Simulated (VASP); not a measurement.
# TlPb2 (I4/mmm) in VASP: single point with PBE

Aim: the single point of TlPb2 with PBE.

All numbers are computed with VASP 6.6.1; they aren't measurements. Logs are shortened: lines on timing, memory, paths and dates and some standing lists are left out, and cuts for length are marked.

## 1. The cell of the first run

The structure is tetragonal, space group I4/mmm (No. 139). Conventional cell: a = 4.194 Å, b = 4.194 Å, c = 10.830 Å, α = 90.00°, β = 90.00°, γ = 90.00°. Tl (site symmetry 4/mmm) has 10 Pb at 3.48 to 3.59 Å and 4 Tl at 4.19 Å within 4.6 Å. Pb (site symmetry 4mm) has 9 Pb at 3.45 to 4.19 Å and 5 Tl at 3.48 to 3.59 Å within 4.5 Å.

## 2. Single point, PBE

Contents of INCAR:

```
SYSTEM = TlPb2
ALGO = Fast ; EDIFF = 1E-7
ENCUT = 520 ; GGA = PE
ISIF = 2 ; ISMEAR = 0
LASPH = .True. ; LCHARG = .True.
LELF = .True. ; LREAL = .False.
LVHAR = .True. ; LWAVE = .False.
NBANDS = 28 ; NELM = 80
PREC = Accurate ; SIGMA = 0.1
```

Contents of KPOINTS:

```
k-points
0
Gamma
  16 16 16
  0 0 0
```

Contents of POSCAR:

```
TlPb2
1.0
   -2.0970485015      2.0970485015      5.4148626651
    2.0970485015     -2.0970485015      5.4148626651
    2.0970485015      2.0970485015     -5.4148626651
Tl Pb
1 2
Direct
    0.0000000000      0.0000000000      0.0000000000
    0.6688011736      0.6688011736      0.0000000000
    0.3311988264      0.3311988264      0.0000000000
```

Potentials or basis: VASP PAW PBE potentials, release 64 (Tl_d, Pb_d).

The run is started by

```
$ cat potpaw_PBE.64/Tl_d/POTCAR potpaw_PBE.64/Pb_d/POTCAR > POTCAR
$ mpirun -np 1 vasp_std > vasp.out
```

OUTCAR:

```text
SYSTEM = TlPb2
   EDIFF = 1E-7
   ENCUT = 520
   GGA = PE
   ISIF = 2
   ISMEAR = 0
   LASPH = .True.
   LREAL = .False.
   NELM = 80
   PREC = Accurate

 ion  position               nearest neighbor table
   1  0.000  0.000  0.000-   2 3.48   2 3.48   2 3.48   3 3.48   2 3.48   3 3.48   3 3.48   3 3.48
                             2 3.59   3 3.59
   2  0.669  0.669  0.000-   3 3.45   3 3.45   3 3.45   3 3.45   1 3.48   1 3.48   1 3.48   1 3.48
                             1 3.59   3 3.66
   3  0.331  0.331  0.000-   2 3.45   2 3.45   2 3.45   2 3.45   1 3.48   1 3.48   1 3.48   1 3.48
                             1 3.59   2 3.66

  LATTYP: Found a body centered tetragonal cell.
 ALAT       =     4.1940970030
 C/A-ratio  =     2.5821351586

  Lattice vectors:

 A1 = (  -2.0970485015,   2.0970485015,   5.4148626651)
 A2 = (   2.0970485015,  -2.0970485015,   5.4148626651)
 A3 = (   2.0970485015,   2.0970485015,  -5.4148626651)

Analysis of symmetry for initial positions (statically):
=====================================================================
 Subroutine PRICEL returns:
 Original cell was already a primitive cell.

 Routine SETGRP: Setting up the symmetry group for a
 body centered tetragonal supercell.

 Subroutine GETGRP returns: Found 16 space group operations
 (whereof 16 operations were pure point group operations)
 out of a pool of 16 trial point group operations.

The static configuration has the point symmetry D_4h.

Analysis of symmetry for dynamics (positions and initial velocities):
=====================================================================
 Subroutine PRICEL returns:
 Original cell was already a primitive cell.

 Routine SETGRP: Setting up the symmetry group for a
 body centered tetragonal supercell.

 Subroutine GETGRP returns: Found 16 space group operations
 (whereof 16 operations were pure point group operations)
 out of a pool of 16 trial point group operations.

The dynamic configuration has the point symmetry D_4h.

 Subroutine INISYM returns: Found 16 space group operations
 (whereof 16 operations are pure point group operations),
 and found     1 'primitive' translations

----------------------------------------------------------------------------------------

                                     Primitive cell

  volume of cell :      95.2499
[... 88 lines left out ...]
   LASPH  =      T    aspherical Exc in radial PAW
   ENCUT  =  520.0 eV  38.22 Ry    6.18 a.u.  11.48 11.48 11.48*2*pi/ulx,y,z
   NELM   =     80;   NELMIN=  2; NELMDL= -5     # of ELM steps
   EDIFF  = 0.1E-06   stopping-criterion for ELM
   LREAL  =      F    real-space projection
   EDIFFG = 0.1E-05   stopping-criterion for IOM
   NSW    =      0    number of steps for IOM
   IBRION =     -1    ionic relax: 0-MD 1-quasi-New 2-CG
   NFREE  =      0    steps in history (QN), initial steepest desc. (CG)
   ISIF   =      2    stress and relaxation
   ISYM   =      2    0-nonsym 1-usesym 2-fastsym
   POTIM  = 0.5000    time-step for ionic-motion
   TEBEG  =    0.0;   TEEND  =   0.0 temperature during run
   PSTRESS=    0.0 pullay stress
   NELECT =      41.0000    total number of electrons
   NUPDOWN=      -1.0000    fix difference up-down
   EMIN   =  10.00;   EMAX   =-10.00  energy-range for DOS
   EFERMI =   0.00;   METHOD = LEGACY
   ISMEAR =     0;   SIGMA  =   0.10  broadening in eV -4-tet -1-fermi 0-gaus
   EFERMI_NEDOS =   21; number of points for ismear=-14 and -15
   IALGO  =     68    algorithm
   IMIX   =      4    mixing-type and parameters
     AMIX     =   0.40;   BMIX     =  1.00
     AMIX_MAG =   1.60;   BMIX_MAG =  1.00
  volume/ion in A,a.u.               =      31.75       214.26
  Fermi-wavevector in a.u.,A,eV,Ry     =   1.236084  2.335860 20.788391  1.527904
  Thomas-Fermi vector in A             =   2.370707
   LORBIT       =      0    0 simple, 1 ext, 2 COOP (PROOUT), +10 PAW based schemes
   GGA     = PE    functional components
   LHFCALC =     F    Hartree Fock is set to
   AEXX    =    0.0000 exact exchange contribution
   IVDW    =     0    specifies the selected vdW correction
   LEPSILON=     F    determine dielectric tensor
   LRPA    =     F    only Hartree local field effects (RPA)
 non-spin polarized calculation
 RMM-DIIS sequential band-by-band and
 Gauss-broadening in eV      SIGMA  =   0.10
  energy-cutoff  :      520.00
  volume of cell :       95.25
 maximum number of plane-waves:      2593
 NGX is ok and might be reduce to    48

 number of electron      41.0000003 magnetization

 Free energy of the ion-electron system (eV)
  ---------------------------------------------------
  ext. energy  EPLUGINS =         0.00000000
  ---------------------------------------------------
  free energy    TOTEN  =        -9.26579664 eV

  energy without entropy =       -9.25791364  energy(sigma->0) =       -9.26185514

 E-fermi :   6.3256     XC(G=0):  -9.8694

 val. band max:        6.3226726507   @ k =  -0.3125  -0.3125   0.1875
 cond. band min:       6.3269792654   @ k =   0.4375   0.0625   0.0000
 fundamental gap:      0.0043066148
 Fermi energy:         6.3256313666

 k-point     1 :       0.0000    0.0000    0.0000
  band No.  band energies     occupation
      1     -10.6974      2.00000
      2     -10.6939      2.00000
      3     -10.6421      2.00000
      4     -10.6421      2.00000
      5     -10.6190      2.00000
      6     -10.5978      2.00000
[... 733 lines left out ...]
     27      12.7529      0.00000
     28      13.7546      0.00000

 [... further k-points ...]

------------------------ aborting loop because EDIFF is reached ----------------------------------------

  FORCE on cell =-STRESS in cart. coord.  units (eV):
  Direction    XX          YY          ZZ          XY          YZ          ZX
  --------------------------------------------------------------------------------------
  -------------------------------------------------------------------------------------
  Total       -0.0376085     -0.0376085     -0.0294472      0.0000000     -0.0000000      0.0000000
  in kB       -0.6326047     -0.6326047     -0.4953242      0.0000000     -0.0000000      0.0000000
  external PRESSURE =      -0.5868446 kB  Pullay stress =       0.0000000 kB

 VOLUME and BASIS-vectors are now :
 -----------------------------------------------------------------------------
  energy-cutoff  :      520.00
  volume of cell :       95.25
      direct lattice vectors                 reciprocal lattice vectors
    -2.097048502  2.097048502  5.414862665     0.000000000  0.238430346  0.092338445
     2.097048502 -2.097048502  5.414862665     0.238430346  0.000000000  0.092338445
     2.097048502  2.097048502 -5.414862665     0.238430346  0.238430346  0.000000000

 POSITION                                       TOTAL-FORCE (eV/Angst)
 -----------------------------------------------------------------------------------
      0.00000      0.00000      0.00000         0.000000      0.000000     -0.000000
      0.00000      0.00000      7.24293         0.000000      0.000000     -0.001078
      0.00000      0.00000      3.58679        -0.000000     -0.000000      0.001078
 -----------------------------------------------------------------------------------
    total drift:                               -0.000000     -0.000000      0.000000

  FREE ENERGIE OF THE ION-ELECTRON SYSTEM (eV)
  ---------------------------------------------------
  free  energy   TOTEN  =        -9.2657966421 eV

  energy  without entropy=       -9.2579136375  energy(sigma->0) =       -9.26185514
```

stdout:

```text
POSCAR found type information on POSCAR TlPb
 POSCAR found :  2 types and       3 ions
 scaLAPACK will be used
 LDA part: xc-table for (Slater+PW92), standard interpolation
 POSCAR, INCAR and KPOINTS ok, starting setup
 FFT: planning ... GRIDC
 FFT: planning ... GRID_SOFT
 FFT: planning ... GRID
 WAVECAR not read
 entering main loop
```

Wall time 33 min (1 thread of Intel Xeon 8259CL, shared host); peak memory 0.96 GiB.

Results:

```yaml
Free_energy: -9.2658 eV
Pressure: -0.1 GPa
Band_gap_on_the_k_mesh: zero (an odd number of electrons rules out a gap without spin polarisation)
```

Caveat: spin-orbit coupling is left out, which moves the levels of the heavy elements.
